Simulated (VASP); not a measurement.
Write the native input for VASP 6.6.1 that does the following.

```yaml
Task: single point
Functional: PBE
Potentials_or_basis: VASP PAW PBE potentials, release 64 (Ba_sv, O)
Cutoff: 600 eV
k_mesh: 3 × 3 × 3
Occupations: gaussian, width 0.01 eV
Spin: no spin polarisation
Dipole_correction: no
Further_INCAR_settings: ALGO = Normal; EDIFF = 1e-06; NBANDS = 15
```

The structure of BaO lies in POSCAR:

```
BaO
1.0
    0.0000000000      2.5983813200      2.5983813200
    2.5983813200      0.0000000000      2.5983813200
    2.5983813200      2.5983813200      0.0000000000
Ba O
1 1
Direct
    0.0000000000      0.0000000000      0.0000000000
    0.5000000000      0.5000000000      0.5000000000
```

One way to write it, as run:

INCAR

```
SYSTEM = BaO
ALGO = Normal
EDIFF = 1E-6
ENCUT = 600
GGA = PE
GGA_COMPAT = .False.
ISIF = 2
ISMEAR = 0
LASPH = .True.
LCHARG = .False.
LREAL = .False.
LWAVE = .False.
NBANDS = 15
NELM = 120
PREC = Accurate
SIGMA = 0.01
```

KPOINTS

```
k-points
0
Gamma
  3 3 3
  0 0 0
```

Potentials or basis: VASP PAW PBE potentials, release 64 (Ba_sv, O).

The run is started by

```bash
$ cat potpaw_PBE.64/Ba_sv/POTCAR potpaw_PBE.64/O/POTCAR > POTCAR
$ mpirun -np 1 vasp_std > vasp.out
```

It gave:

The pressure is 27.2 GPa and the band gap on the k mesh is 1.99 eV, indirect (least direct gap 2.28 eV).

Caveat: the k points lie up to 0.70 Å⁻¹ apart; spin-orbit coupling is left out, which moves the levels of the heavy elements.

Wall time 15 s on 1 thread of Intel Xeon 8259CL, on a shared host, peak memory 0.16 GiB.
